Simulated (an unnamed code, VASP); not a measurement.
**Pt in VASP and in the unnamed code**

```
Pt
1.0
    -1.47694    1.47694    1.77233
     1.47694   -1.47694    1.77233
     1.47694    1.47694   -1.77233
Pt
1
Direct
  0.00000 0.00000 0.00000
```

Alike in both runs: task single point; functional r2SCAN; k mesh 30 × 30 × 30; occupations gaussian, width 0.15 eV; no spin polarisation.

|  | VASP | unnamed code |
| --- | --- | --- |
| version | VASP 6.6.1 | unnamed code |
| potentials or method | VASP PAW PBE potentials, release 64 (Pt) | scalar-relativistic, plane waves, PAW |
| plane-wave cutoff (eV) | 520 | 500 |
| valence electrons in the cell | 10 | 18 |

|  | VASP | unnamed code | unnamed code less VASP |
| --- | --- | --- | --- |
| gap on the k mesh at the Fermi level (eV) | none | none | - |
| pressure (GPa) | -0.7 | -1.3 | -0.63 |
| traceless stress, the component that is largest in VASP (GPa) | 3.95 | 3.88 | -0.072 |

VASP's potentials were made for PBE, not for r2SCAN. A gap of «none» marks a metal or a gap that the smearing closes. VASP's potentials hold 10 valence electrons a cell and the unnamed code's 18, so a difference there can come from the potentials and not from the codes.

Neither program's run includes spin-orbit coupling.

Time and hardware:

|  | VASP | unnamed code |
| --- | --- | --- |
| wall time | not given | 24 s |
| run on | 1 core | 1 thread |
| processor | virtual AMD Turin | Intel Xeon Platinum 8488C (Sapphire Rapids) |
| launch command | `mpirun -np 1 vasp_std > vasp.out` | `dft run input.yaml --threads 1 --pin off --max-ram 2560MiB --backend cpu --events-out ev --progress --plain --runs-dir out` |

Each time is that of a single run on a shared host, so it is rough. A time includes anything else that the run computed. The unnamed code was a development build. These times show the scale of the cost.
